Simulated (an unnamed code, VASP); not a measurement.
Si: VASP beside the unnamed code

```
Si
1.0
     3.83132    0.00000    0.00000
    -1.91566    3.31802    0.00000
     0.00000    0.00000    6.33262
Si
4
Direct
  0.66667 0.33333 0.95278
  0.33333 0.66667 0.43699
  0.66667 0.33333 0.56301
  0.33333 0.66667 0.06301
```

Alike in both runs: task single point; functional PBE; k mesh 10 × 10 × 5; occupations fermi-dirac, width 0.02 eV; no spin polarisation.

```csv
,VASP,unnamed code
version,VASP 6.6.1,unnamed code
potentials or method,"VASP PAW PBE potentials, release 64 (Si)","scalar-relativistic, plane waves, PAW"
plane-wave cutoff (eV),500,600
valence electrons in the cell,16,16
```

```csv
,VASP,unnamed code,unnamed code less VASP
pressure (GPa),1.6,1.7,+0.08
"traceless stress, the component that is largest in VASP (GPa)",-1.87,-1.87,-0.007
rms of the force components (eV/Å),0.432,0.433,+0.0006
```

Atom by atom the forces differ by 0.001 eV/Å (rms over components). The unnamed code's warnings: stress scf threshold loose.

Cost of the runs:

|  | VASP | unnamed code |
| --- | --- | --- |
| wall time | not given | 5.3 s |
| run on | 1 core | 2 threads |
| processor | AMD EPYC 7R13 | Arm Neoverse V1 |
| launch command | `mpirun -np 1 vasp_std > vasp.out` | `dft run input.yaml --threads 2 --pin off --max-ram 6144MiB --backend cpu --events-out ev --progress --plain --runs-dir out` |

Each time is that of a single run on a shared host, so it is rough. A time includes anything else that the run computed. The unnamed code was a development build. These times show the scale of the cost.
